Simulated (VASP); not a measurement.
# LiMnAsS4 (I-4) in VASP: single point with r2SCAN+U

Aim: the single point of LiMnAsS4 with r2SCAN+U.

Program: VASP 6.6.1. These are calculated values, not measurements. Logs are shortened: lines on timing, memory, paths and dates and some standing lists are left out, and cuts for length are marked.

### 1 The cell of the first run

The structure is tetragonal, space group I-4 (No. 82). Conventional cell: a = 5.773 Å, b = 5.773 Å, c = 8.968 Å, α = 90.00°, β = 90.00°, γ = 90.00°. Within 2.7 Å of As (site symmetry -4) lie 4 S at 2.06 Å. Li (site symmetry -4) has 4 S at 2.42 Å within 3.2 Å. Within 2.7 Å of S (site symmetry 1) lie 1 As at 2.06 Å and 1 Mn at 2.35 Å and 1 Li at 2.42 Å. Within 3.1 Å of Mn (site symmetry -4) lie 4 S at 2.35 Å.

### 2 Single point, r2SCAN+U

The input, POSCAR:

```
LiMnAsS4
1.0
    0.0000000000      5.7727227800      0.0000000000
    5.7727227800      0.0000000000      0.0000000000
    2.8863613900      2.8863613900     -4.4839711600
As Li S Mn
1 1 4 1
Direct
    0.7500000000      0.2500000000      0.5000000000
    0.5000000000      0.5000000000      0.0000000000
    0.4120000000      0.9223000000      0.7304000000
    0.0777000000      0.1424000000      0.2696000000
    0.8576000000      0.3473000000      0.7304000000
    0.6527000000      0.5880000000      0.2696000000
    0.0000000000      0.0000000000      0.0000000000
```

The input, INCAR.step1:

```
SYSTEM = LiMnAsS4
PREC = Accurate ; ENCUT = 520
ISMEAR = -5 ; SIGMA = 0.1
LREAL = .False. ; LASPH = .True.
NELM = 150 ; LMAXMIX = 4
LDAU = .True. ; LDAUTYPE = 2
LDAUL = -1 -1 -1 2 ; LDAUU = 0 0 0 1.73
LDAUJ = 0 0 0 0 ; NBANDS = 32
GGA = PE ; ALGO = Normal
EDIFF = 1E-4 ; LWAVE = .True.
LCHARG = .False.
```

The input, INCAR.step2:

```
SYSTEM = LiMnAsS4
PREC = Accurate ; ENCUT = 520
EDIFF = 1E-6 ; ISMEAR = -1
SIGMA = 0.1 ; LREAL = .False.
LASPH = .True. ; NELM = 150
ALGO = Normal ; ISIF = 2
LWAVE = .False. ; LCHARG = .False.
LMAXMIX = 4 ; LDAU = .True.
LDAUTYPE = 2 ; LDAUL = -1 -1 -1 2
LDAUU = 0 0 0 1.73 ; LDAUJ = 0 0 0 0
LDAUPRINT = 1 ; METAGGA = R2SCAN
LMIXTAU = .True. ; LORBIT = 11
NBANDS = 32 ; ISTART = 1
```

The input, KPOINTS:

```
Automatic mesh
0
Gamma
  4 4 4
  0 0 0
```

Potentials or basis: VASP PAW PBE potentials, release 64 (As, Li_sv, S, Mn_pv).

The run is started by

```bash
$ cat potpaw_PBE.64/As/POTCAR potpaw_PBE.64/Li_sv/POTCAR potpaw_PBE.64/S/POTCAR potpaw_PBE.64/Mn_pv/POTCAR > POTCAR
$ cp INCAR.step1 INCAR
$ mpirun -np 1 vasp_std > vasp.out
$ cp INCAR.step2 INCAR
$ mpirun -np 1 vasp_std > vasp.out
```

OUTCAR:

```text
SYSTEM = LiMnAsS4
   PREC = Accurate
   ENCUT = 520
   EDIFF = 1E-6
   ISMEAR = -1
   LREAL = .False.
   LASPH = .True.
   NELM = 150
   ISIF = 2
   METAGGA = R2SCAN
   LORBIT = 11
   ISTART = 1

 ion  position               nearest neighbor table
   1  0.750  0.250  0.500-   3 2.06   4 2.06   5 2.06   6 2.06
   2  0.500  0.500  0.000-   3 2.42   6 2.42   5 2.42   4 2.42
   3  0.412  0.922  0.730-   1 2.06   7 2.35   2 2.42
   4  0.078  0.142  0.270-   1 2.06   7 2.35   2 2.42
   5  0.858  0.347  0.730-   1 2.06   7 2.35   2 2.42
   6  0.653  0.588  0.270-   1 2.06   7 2.35   2 2.42
   7  0.000  0.000  0.000-   3 2.35   4 2.35   5 2.35   6 2.35

  LATTYP: Found a body centered tetragonal cell.
 ALAT       =     5.7727227800
 C/A-ratio  =     1.5535030283

  Lattice vectors:

 A1 = (  -2.8863613900,   2.8863613900,   4.4839711600)
 A2 = (   2.8863613900,  -2.8863613900,   4.4839711600)
 A3 = (   2.8863613900,   2.8863613900,  -4.4839711600)

Analysis of symmetry for initial positions (statically):
=====================================================================
 Subroutine PRICEL returns:
 Original cell was already a primitive cell.

 Routine SETGRP: Setting up the symmetry group for a
 body centered tetragonal supercell.

 Subroutine GETGRP returns: Found  4 space group operations
 (whereof  4 operations were pure point group operations)
 out of a pool of 16 trial point group operations.

The static configuration has the point symmetry S_4 .

Analysis of symmetry for dynamics (positions and initial velocities):
=====================================================================
 Subroutine PRICEL returns:
 Original cell was already a primitive cell.

 Routine SETGRP: Setting up the symmetry group for a
 body centered tetragonal supercell.

 Subroutine GETGRP returns: Found  4 space group operations
 (whereof  4 operations were pure point group operations)
 out of a pool of 16 trial point group operations.

The dynamic configuration has the point symmetry S_4 .

 Subroutine INISYM returns: Found  4 space group operations
 (whereof  4 operations are pure point group operations),
 and found     1 'primitive' translations

----------------------------------------------------------------------------------------

                                     Primitive cell

  volume of cell :     149.4253

  direct lattice vectors                    reciprocal lattice vectors
     0.000000000  5.772722780  0.000000000     0.000000000  0.173228481  0.111508300
     5.772722780  0.000000000  0.000000000     0.173228481  0.000000000  0.111508300
     2.886361390  2.886361390 -4.483971160     0.000000000  0.000000000 -0.223016599

  length of vectors
     5.772722780  5.772722780  6.063675578     0.206015067  0.206015067  0.223016599

  position of ions in fractional coordinates (direct lattice)
     0.750000000  0.250000000  0.500000000
     0.500000000  0.500000000  0.000000000
     0.412000000  0.922300000  0.730400000
     0.077700000  0.142400000  0.269600000
     0.857600000  0.347300000  0.730400000
     0.652700000  0.588000000  0.269600000
     0.000000000  0.000000000  0.000000000

  ion indices of the primitive-cell ions
   primitive index   ion index
                 1           1
                 2           2
                 3           3
                 4           4
                 5           5
                 6           6
                 7           7

----------------------------------------------------------------------------------------

 KPOINTS: Automatic mesh

Automatic generation of k-mesh.
 Grid dimensions read from file:
 generate k-points for:    4    4    4

 Generating k-lattice:

  Cartesian coordinates                     Fractional coordinates (reciprocal lattice)
     0.000000000  0.043307120  0.027877075     0.250000000  0.000000000  0.000000000
[... 24 lines left out ...]
  0.000000  0.000000  0.250000      2.000000
  0.500000  0.000000  0.250000      4.000000
 -0.250000  0.000000  0.250000      8.000000
  0.500000  0.500000  0.250000      2.000000
 -0.250000 -0.250000  0.250000      4.000000
  0.000000  0.000000  0.500000      1.000000
   k-points           NKPTS =     14   k-points in BZ     NKDIM =     14   number of bands    NBANDS=     32
   number of dos      NEDOS =    301   number of ions     NIONS =      7
   total plane-waves  NPLWV = 110592
   dimension x,y,z NGX =    48 NGY =   48 NGZ =   48
   dimension x,y,z NGXF=    96 NGYF=   96 NGZF=   96
   ions per type =               1   1   4   1
   NGX,Y,Z   is equivalent  to a cutoff of  13.82, 13.82, 13.16 a.u.
   NGXF,Y,Z  is equivalent  to a cutoff of  27.65, 27.65, 26.32 a.u.
 SYSTEM =  LiMnAsS4
   PREC   = accura    normal or accurate (medium, high low for compatibility)
   ISTART =      1    job   : 0-new  1-cont  2-samecut
   ICHARG =      0    charge: 1-file 2-atom 10-const
   ISPIN  =      1    spin polarized calculation?
   LNONCOLLINEAR =      F non collinear calculations
   LSORBIT =      F    spin-orbit coupling
   LASPH  =      T    aspherical Exc in radial PAW
   ENCUT  =  520.0 eV  38.22 Ry    6.18 a.u.  10.73 10.73 11.27*2*pi/ulx,y,z
   NELM   =    150;   NELMIN=  2; NELMDL=  0     # of ELM steps
   EDIFF  = 0.1E-05   stopping-criterion for ELM
   LREAL  =      F    real-space projection
   EDIFFG = 0.1E-04   stopping-criterion for IOM
   NSW    =      0    number of steps for IOM
   IBRION =     -1    ionic relax: 0-MD 1-quasi-New 2-CG
   NFREE  =      0    steps in history (QN), initial steepest desc. (CG)
   ISIF   =      2    stress and relaxation
   ISYM   =      2    0-nonsym 1-usesym 2-fastsym
   POTIM  = 0.5000    time-step for ionic-motion
   TEBEG  =    0.0;   TEEND  =   0.0 temperature during run
   PSTRESS=    0.0 pullay stress
   NELECT =      45.0000    total number of electrons
   NUPDOWN=      -1.0000    fix difference up-down
   EMIN   =  10.00;   EMAX   =-10.00  energy-range for DOS
   EFERMI =   0.00;   METHOD = LEGACY
   ISMEAR =    -1;   SIGMA  =   0.10  broadening in eV -4-tet -1-fermi 0-gaus
   EFERMI_NEDOS =   21; number of points for ismear=-14 and -15
   IALGO  =     38    algorithm
   IMIX   =      4    mixing-type and parameters
     AMIX     =   0.40;   BMIX     =  1.00
     AMIX_MAG =   1.60;   BMIX_MAG =  1.00
  volume/ion in A,a.u.               =      21.35       144.05
  Fermi-wavevector in a.u.,A,eV,Ry     =   1.097331  2.073655 16.383252  1.204135
  Thomas-Fermi vector in A             =   2.233689
   LORBIT       =     11    0 simple, 1 ext, 2 COOP (PROOUT), +10 PAW based schemes
 LDA+U is selected, type is set to LDAUTYPE =  2
   angular momentum for each species LDAUL =    -1   -1   -1    2
   U (eV)           for each species LDAUU =   0.0  0.0  0.0  1.7
   J (eV)           for each species LDAUJ =   0.0  0.0  0.0  0.0
   METAGGA = R2SCAN    functional components
   LHFCALC =     F    Hartree Fock is set to
   AEXX    =    0.0000 exact exchange contribution
   IVDW    =     0    specifies the selected vdW correction
   LEPSILON=     F    determine dielectric tensor
   LRPA    =     F    only Hartree local field effects (RPA)
 non-spin polarized calculation
  energy-cutoff  :      520.00
  volume of cell :      149.43
 maximum number of plane-waves:      4044
 NGX is ok and might be reduce to    48

atom =   7  type =  4  l = 2

 onsite density matrix

spin component  1

  0.3775 -0.0000 -0.0000  0.0000 -0.2827
 -0.0000  0.2965 -0.0000  0.0000  0.0000
 -0.0000 -0.0000  0.8881 -0.0000  0.0000
  0.0000  0.0000 -0.0000  0.2965 -0.0000
 -0.2827  0.0000  0.0000 -0.0000  0.6929

spin component  2

  0.3775 -0.0000 -0.0000  0.0000 -0.2827
 -0.0000  0.2965 -0.0000  0.0000  0.0000
 -0.0000 -0.0000  0.8881 -0.0000  0.0000
  0.0000  0.0000 -0.0000  0.2965 -0.0000
 -0.2827  0.0000  0.0000 -0.0000  0.6929

 occupancies and eigenvectors

  o =  0.2116  v = -0.8623  0.0000 -0.0000  0.0000 -0.5064  0.0000  0.0000  0.0000  0.0000  0.0000      0.0000  0.0000  0.0000  0.0000  0.0000  0.0000  0.0000  0.0000  0.0000  0.0000
  o =  0.2116  v =  0.0000  0.0000  0.0000  0.0000  0.0000 -0.8623  0.0000 -0.0000  0.0000 -0.5064      0.0000  0.0000  0.0000  0.0000  0.0000  0.0000  0.0000  0.0000  0.0000  0.0000
  o =  0.2965  v =  0.0000 -0.0000 -0.0000  1.0000  0.0000  0.0000  0.0000  0.0000  0.0000  0.0000      0.0000  0.0000  0.0000  0.0000  0.0000  0.0000  0.0000  0.0000  0.0000  0.0000
  o =  0.2965  v =  0.0000 -1.0000 -0.0000 -0.0000  0.0000  0.0000  0.0000  0.0000  0.0000  0.0000      0.0000  0.0000  0.0000  0.0000  0.0000  0.0000  0.0000  0.0000  0.0000  0.0000
  o =  0.2965  v =  0.0000  0.0000  0.0000  0.0000  0.0000  0.0000 -0.0000 -0.0000  1.0000  0.0000      0.0000  0.0000  0.0000  0.0000  0.0000  0.0000  0.0000  0.0000  0.0000  0.0000
  o =  0.2965  v =  0.0000  0.0000  0.0000  0.0000  0.0000  0.0000 -1.0000 -0.0000 -0.0000  0.0000      0.0000  0.0000  0.0000  0.0000  0.0000  0.0000  0.0000  0.0000  0.0000  0.0000
  o =  0.8589  v =  0.5064  0.0000 -0.0000  0.0000 -0.8623  0.0000  0.0000  0.0000  0.0000  0.0000      0.0000  0.0000  0.0000  0.0000  0.0000  0.0000  0.0000  0.0000  0.0000  0.0000
  o =  0.8589  v =  0.0000  0.0000  0.0000  0.0000  0.0000  0.5064  0.0000 -0.0000  0.0000 -0.8623      0.0000  0.0000  0.0000  0.0000  0.0000  0.0000  0.0000  0.0000  0.0000  0.0000
  o =  0.8881  v =  0.0000 -0.0000  1.0000  0.0000 -0.0000  0.0000  0.0000  0.0000  0.0000  0.0000      0.0000  0.0000  0.0000  0.0000  0.0000  0.0000  0.0000  0.0000  0.0000  0.0000
  o =  0.8881  v =  0.0000  0.0000  0.0000  0.0000  0.0000  0.0000 -0.0000  1.0000  0.0000 -0.0000      0.0000  0.0000  0.0000  0.0000  0.0000  0.0000  0.0000  0.0000  0.0000  0.0000

 number of electron      45.0000000 magnetization

 Free energy of the ion-electron system (eV)
  ---------------------------------------------------
  ext. energy  EPLUGINS =         0.00000000
  ---------------------------------------------------
  free energy    TOTEN  =       -63.46083897 eV

  energy without entropy =      -63.28793729  energy(sigma->0) =      -63.37438813

 E-fermi :   4.0932     XC(G=0):  -9.2923

 val. band max:        4.0794646567   @ k =   0.5000   0.2500   0.0000
 cond. band min:       4.0968990471   @ k =  -0.2500   0.0000   0.2500
 fundamental gap:      0.0174343904
 Fermi energy:         4.0932353474

 k-point     1 :       0.0000    0.0000    0.0000
  band No.  band energies     occupation
      1     -46.0958      2.00000
      2     -46.0958      2.00000
      3     -45.8073      2.00000
      4     -43.7382      2.00000
      5     -14.1882      2.00000
      6     -10.6406      2.00000
[... 479 lines left out ...]
     31       9.3922      0.00000
     32      10.4218      0.00000

------------------------ aborting loop because EDIFF is reached ----------------------------------------

  FORCE on cell =-STRESS in cart. coord.  units (eV):
  Direction    XX          YY          ZZ          XY          YZ          ZX
  --------------------------------------------------------------------------------------
  -------------------------------------------------------------------------------------
  Total        6.0541373      6.0541373      3.8783263     -0.0000273      0.0000000      0.0000000
  in kB       64.9140392     64.9140392     41.5844263     -0.0002924      0.0000000      0.0000000
  external PRESSURE =      57.1375015 kB  Pullay stress =       0.0000000 kB

 VOLUME and BASIS-vectors are now :
 -----------------------------------------------------------------------------
  energy-cutoff  :      520.00
  volume of cell :      149.43
      direct lattice vectors                 reciprocal lattice vectors
     0.000000000  5.772722780  0.000000000     0.000000000  0.173228481  0.111508300
     5.772722780  0.000000000  0.000000000     0.173228481  0.000000000  0.111508300
     2.886361390  2.886361390 -4.483971160     0.000000000  0.000000000 -0.223016599

 POSITION                                       TOTAL-FORCE (eV/Angst)
 -----------------------------------------------------------------------------------
      2.88636      5.77272     -2.24199         0.000000     -0.000000      0.000000
      2.88636      2.88636      0.00000         0.000000     -0.000000      0.000000
      7.43238      4.48656     -3.27509        -1.189831     -2.303788     -1.963894
      1.60020      1.22670     -1.20888        -2.303788      1.189831      1.963894
      4.11306      7.05889     -3.27509         1.189831      2.303788     -1.963894
      4.17252      4.54602     -1.20888         2.303788     -1.189831      1.963894
      0.00000      0.00000      0.00000         0.000000     -0.000000      0.000000
 -----------------------------------------------------------------------------------
    total drift:                               -0.000063     -0.000027      0.000036

  FREE ENERGIE OF THE ION-ELECTRON SYSTEM (eV)
  ---------------------------------------------------
  free  energy   TOTEN  =       -63.4608389678 eV

  energy  without entropy=      -63.2879372933  energy(sigma->0) =      -63.37438813

 total charge

# of ion       s       p       d       tot
------------------------------------------
    1        1.168   1.601   0.270   3.039
    2        2.015   0.017   0.000   2.032
    3        1.333   2.452   0.000   3.786
    4        1.333   2.452   0.000   3.786
    5        1.333   2.452   0.000   3.786
    6        1.333   2.452   0.000   3.786
    7        0.277   6.205   5.077  11.559
--------------------------------------------------
tot          8.793  17.633   5.347  31.773
```

It took 4.8 min on 1 thread of AMD EPYC 9R45 (Zen 5), shared host; peak memory 0.37 GiB.

Results:

```yaml
Free_energy: -63.4608 eV
Largest_force: 3.253 eV/Å
Valence_electrons_inside_the_program's_atomic_spheres: As 3.04; Li 2.03; S 3.79; Mn 11.56
```

Forces on the atoms (eV/Å):
```
As   0.000  0.000  0.000
Li   0.000  0.000  0.000
S   -1.190 -2.304 -1.964
S   -2.304  1.190  1.964
S    1.190  2.304 -1.964
S    2.304 -1.190  1.964
Mn   0.000  0.000  0.000
```

Eigenvalues of the final occupation matrices:
| site | spin | trace | eigenvalues |
| --- | --- | --- | --- |
| site 7 d | 1 | 2.55 | 0.21 0.30 0.30 0.86 0.89 |
| site 7 d | 2 | 2.55 | 0.21 0.30 0.30 0.86 0.89 |

Caveat: the cutoff is under 1.25 times the usual one of these potentials, so pressure, stress and relaxed cells hold a basis-set (Pulay) error; the PAW data sets were made with another functional, which shifts forces and pressure a little; the run has no spin polarisation; U without spin polarisation on a metal has little footing.
